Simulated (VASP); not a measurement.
# BeS (Pbam) in VASP: notebook, part 2 of 2

VASP 6.6.1.

## Step 4: Single point, PBE

This run uses another cell than the first one, of 14.79 Å³/atom.

Input file INCAR:

```
PREC = Accurate ; ENCUT = 520
EDIFF = 1E-6 ; ISMEAR = 0
SIGMA = 0.02 ; LREAL = Auto
LASPH = True ; NELM = 60
ALGO = Normal ; ISIF = 2
LWAVE = False ; LCHARG = False
GGA = PE ; NBANDS = 46
```

Input file KPOINTS:

```
Automatic mesh
0
Gamma
  4 2 8
```

Input file POSCAR:

```
BeS
1.0
    5.7312996246      0.0000000000      0.0000000000
    0.0000000000     11.9573049477      0.0000000000
    0.0000000000      0.0000000000      3.4535913699
Be S
8 8
Direct
    0.8368856658      0.6669084761      0.0000000000
    0.3368856658      0.8330915239      0.0000000000
    0.8389141238      0.9115408684      0.5000000000
    0.3389141238      0.5884591316      0.5000000000
    0.1631143342      0.3330915239      0.0000000000
    0.6631143342      0.1669084761      0.0000000000
    0.1610858762      0.0884591316      0.5000000000
    0.6610858762      0.4115408684      0.5000000000
    0.7082422206      0.8333728423      0.0000000000
    0.2082422206      0.6666271577      0.0000000000
    0.7101047426      0.5877637245      0.5000000000
    0.2101047426      0.9122362755      0.5000000000
    0.2917577794      0.1666271577      0.0000000000
    0.7917577794      0.3333728423      0.0000000000
    0.2898952574      0.4122362755      0.5000000000
    0.7898952574      0.0877637245      0.5000000000
```

Launch:

```console
$ cat potpaw_PBE.64/Be/POTCAR potpaw_PBE.64/S/POTCAR > POTCAR
$ mpirun -np 1 vasp_std > vasp.out
```

It took 6.6 min on 1 thread of AMD EPYC 9R14 (Zen 4), shared host; peak memory 0.4 GiB.

The run converged. Its results:

| Quantity | Value |
| --- | --- |
| Free energy | -79.5707 eV |
| Pressure | 0.0 GPa |
| Largest force | 0.005 eV/Å |
| Band gap on the k mesh | 3.73 eV (least direct gap 4.07 eV) |

Forces on the atoms (eV/Å):
```
Be  -0.002 -0.003  0.000
Be  -0.002  0.003  0.000
Be   0.003  0.001  0.000
Be   0.003 -0.001  0.000
Be   0.002  0.003  0.000
Be   0.002 -0.003  0.000
Be  -0.003 -0.001  0.000
Be  -0.003  0.001  0.000
S   -0.001  0.002  0.000
S   -0.001 -0.002  0.000
S    0.005  0.002  0.000
S    0.005 -0.002  0.000
S    0.001 -0.002  0.000
S    0.001  0.002  0.000
S   -0.005 -0.002  0.000
S   -0.005  0.002  0.000
```

Levels at points of the mesh, in eV from the valence-band top:
| k point | band 28 | band 29 | band 30 | band 31 | band 32 | band 33 | band 34 | band 35 | band 36 | band 37 |
| --- | --- | --- | --- | --- | --- | --- | --- | --- | --- | --- |
| (0.00, 0.00, 0.00) | -0.58 | -0.39 | -0.09 | -0.05 | 0.00 | 4.07 | 4.65 | 4.67 | 5.09 | 5.12 |
| (0.50, 0.00, 0.00) | -1.38 | -0.67 | -0.67 | -0.51 | -0.51 | 4.30 | 4.30 | 4.68 | 4.68 | 5.20 |
| (0.00, 0.50, 0.00) | -0.80 | -0.25 | -0.25 | -0.20 | -0.20 | 4.22 | 4.22 | 5.14 | 5.14 | 5.43 |
| (0.50, 0.50, 0.00) | -1.02 | -1.02 | -1.02 | -0.84 | -0.84 | 4.41 | 4.41 | 4.66 | 4.66 | 5.08 |
| (0.00, 0.00, 0.50) | -2.02 | -2.02 | -1.94 | -1.11 | -1.06 | 4.05 | 4.06 | 4.41 | 4.60 | 5.43 |
| (0.50, 0.00, 0.50) | -1.77 | -1.69 | -1.69 | -1.16 | -1.16 | 4.12 | 4.12 | 4.26 | 4.26 | 4.97 |
| (0.00, 0.50, 0.50) | -2.04 | -1.56 | -1.56 | -1.52 | -1.52 | 4.42 | 4.42 | 4.70 | 4.70 | 5.34 |
| (0.50, 0.50, 0.50) | -1.77 | -1.63 | -1.63 | -1.13 | -1.13 | 4.51 | 4.51 | 4.54 | 4.54 | 4.89 |

A k mesh can miss the band edges.

## Step 5: Single point, PBE

This run uses another cell than the first one, of 14.80 Å³/atom.

Input file INCAR:

```
PREC = Accurate
ENCUT = 520
EDIFF = 1E-6
ISMEAR = 0
SIGMA = 0.01
LREAL = Auto
LASPH = True
NELM = 100
ALGO = Normal
ISIF = 2
LWAVE = False
LCHARG = True
GGA = PE
LELF = True
LVHAR = True
NBANDS = 46
```

KPOINTS is that of step 4.

Input file POSCAR:

```
BeS
1.0
    5.7318193941      0.0000000000      0.0000000000
    0.0000000000     11.9584739779      0.0000000000
    0.0000000000      0.0000000000      3.4542154042
Be S
8 8
Direct
    0.8368599325      0.6668752550      0.0000000000
    0.3368599325      0.8331247450      0.0000000000
    0.8389339210      0.9115304850      0.5000000000
    0.3389339210      0.5884695150      0.5000000000
    0.1631400675      0.3331247450      0.0000000000
    0.6631400675      0.1668752550      0.0000000000
    0.1610660790      0.0884695150      0.5000000000
    0.6610660790      0.4115304850      0.5000000000
    0.7082587176      0.8333744041      0.0000000000
    0.2082587176      0.6666255959      0.0000000000
    0.7101212223      0.5877578952      0.5000000000
    0.2101212223      0.9122421048      0.5000000000
    0.2917412824      0.1666255959      0.0000000000
    0.7917412824      0.3333744041      0.0000000000
    0.2898787777      0.4122421048      0.5000000000
    0.7898787777      0.0877578952      0.5000000000
```

Launch:

```console
$ cat potpaw_PBE.64/Be/POTCAR potpaw_PBE.64/S/POTCAR > POTCAR
$ mpirun -np 1 vasp_std > vasp.out
```

Wall time 6.8 min (1 thread of AMD EPYC 9R14 (Zen 4), shared host); peak memory 0.4 GiB.

Results (log left out):

```yaml
Free_energy: -79.5708 eV
Pressure: 0.0 GPa
Largest_force: 0.004 eV/Å
Band_gap_on_the_k_mesh: 3.73 eV (least direct gap 4.07 eV)
```

Forces on the atoms (eV/Å):
```
Be   0.000  0.000  0.000
Be   0.000  0.000  0.000
Be   0.002  0.001  0.000
Be   0.002 -0.001  0.000
Be   0.000  0.000  0.000
Be   0.000  0.000  0.000
Be  -0.002 -0.001  0.000
Be  -0.002  0.001  0.000
S    0.000  0.001  0.000
S    0.000 -0.001  0.000
S    0.003  0.001  0.000
S    0.003 -0.001  0.000
S    0.000 -0.001  0.000
S    0.000  0.001  0.000
S   -0.003 -0.001  0.000
S   -0.003  0.001  0.000
```

Levels at points of the mesh, in eV from the valence-band top:
```
           k point  band 28  band 29  band 30  band 31  band 32  band 33  band 34  band 35  band 36  band 37
(0.00, 0.00, 0.00)    -0.58    -0.39    -0.09    -0.05     0.00     4.07     4.65     4.67     5.09     5.12
(0.50, 0.00, 0.00)    -1.38    -0.67    -0.67    -0.51    -0.51     4.30     4.30     4.68     4.68     5.20
(0.00, 0.50, 0.00)    -0.80    -0.25    -0.25    -0.20    -0.20     4.22     4.22     5.14     5.14     5.43
(0.50, 0.50, 0.00)    -1.02    -1.02    -1.02    -0.84    -0.84     4.41     4.41     4.66     4.66     5.08
(0.00, 0.00, 0.50)    -2.02    -2.02    -1.94    -1.11    -1.06     4.05     4.06     4.41     4.60     5.43
(0.50, 0.00, 0.50)    -1.77    -1.69    -1.69    -1.16    -1.16     4.12     4.12     4.26     4.26     4.97
(0.00, 0.50, 0.50)    -2.04    -1.56    -1.56    -1.52    -1.52     4.42     4.42     4.70     4.70     5.34
(0.50, 0.50, 0.50)    -1.77    -1.63    -1.63    -1.13    -1.13     4.51     4.51     4.55     4.55     4.89
```

A k mesh can miss the band edges.

## Step 6: Summary

| cell | k mesh | smearing | gap on the mesh (eV) | pressure (GPa) | largest force (eV/Å) |
| --- | --- | --- | --- | --- | --- |
| a = 5.322, b = 10.969, c = 3.145 Å, 16 atoms, atomic positions A | 4 × 2 × 6 | gaussian 0.1 eV | 2.72 | 38.2 | 1.00 |
| a = 5.729, b = 11.952, c = 3.454 Å, 16 atoms, atomic positions B | 4 × 2 × 6 | gaussian 0.1 eV | 3.67 | 0.1 | 0.01 |
| a = 5.731, b = 11.957, c = 3.454 Å, 16 atoms, atomic positions C | 4 × 2 × 8 | gaussian 0.02 eV | 3.73 | 0.0 | 0.01 |
| a = 5.732, b = 11.958, c = 3.454 Å, 16 atoms, atomic positions D | 4 × 2 × 8 | gaussian 0.01 eV | 3.73 | 0.0 | - |

Alike in all rows: task single point; level PBE; potentials or basis VASP PAW PBE potentials, release 64 (Be, S); no spin polarisation; cutoff (eV) 520.

Caveats: the stress differs along the axes, from 36 to 41 GPa (at least some runs); forces of over 1 eV/Å act on the atoms, so gaps and moduli don't describe the material at rest (at least some runs).

Total energies depend on the potentials used, so only differences within one code and one set of settings carry meaning.
